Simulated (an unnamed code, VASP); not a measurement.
## Two plane-wave programs on Y2Be2N

```
CELL_PARAMETERS angstrom
-1.41718 3.21170 4.27184
1.41718 -3.21170 4.27184
1.41718 3.21170 -4.27184
ATOMIC_POSITIONS crystal
Y 0.69619 0.19619 0.50000
Y 0.30381 0.80381 0.50000
Be 0.82938 0.50000 0.32938
Be 0.17062 0.50000 0.67062
N 0.00000 0.00000 0.00000
```

Change from the starting cell: species swapped into the Pr2Ni2Sn type (Immm, No. 71).

Alike in both runs: functional PBE; k mesh 14 × 14 × 14; occupations gaussian, width 0.1 eV; no spin polarisation.

The unnamed code relaxed the structure, and its values are those at the end. VASP's run is a single point on that final structure, the one shown.

|  | VASP | unnamed code |
| --- | --- | --- |
| version | VASP 6.6.1 | unnamed code |
| potentials or method | VASP PAW PBE potentials, release 64 (Y_sv, Be, N) | scalar-relativistic, plane waves, PAW |
| plane-wave cutoff (eV) | 520 | 420 |
| valence electrons in the cell | 31 | 31 |

```csv
,VASP,unnamed code,unnamed code less VASP
gap on the k mesh at the Fermi level (eV),none,none,-
pressure (GPa),0.0,0.0,+0.01
rms of the force components (eV/Å),0.007,0.001,-0.0059
```

A gap of «none» marks a metal or a gap that the smearing closes.

How long it took:

|  | unnamed code | VASP |
| --- | --- | --- |
| wall time | 116 s | not given |
| run on | 1 thread | 1 core |
| processor | Intel Xeon 6975P-C (Granite Rapids) | AMD EPYC 7R43 (Zen 3) |
| launch command | `dft run input.yaml --threads 1 --pin off --max-ram 2560MiB --backend cpu --events-out ev --progress --plain --runs-dir out` | `mpirun -np 1 vasp_std > vasp.out` |

Each time is that of a single run on a host shared with other jobs, which can slow it. The unnamed code's time covers its whole relaxation, of 6 steps. The unnamed code was a development build. These times show the scale of the cost.
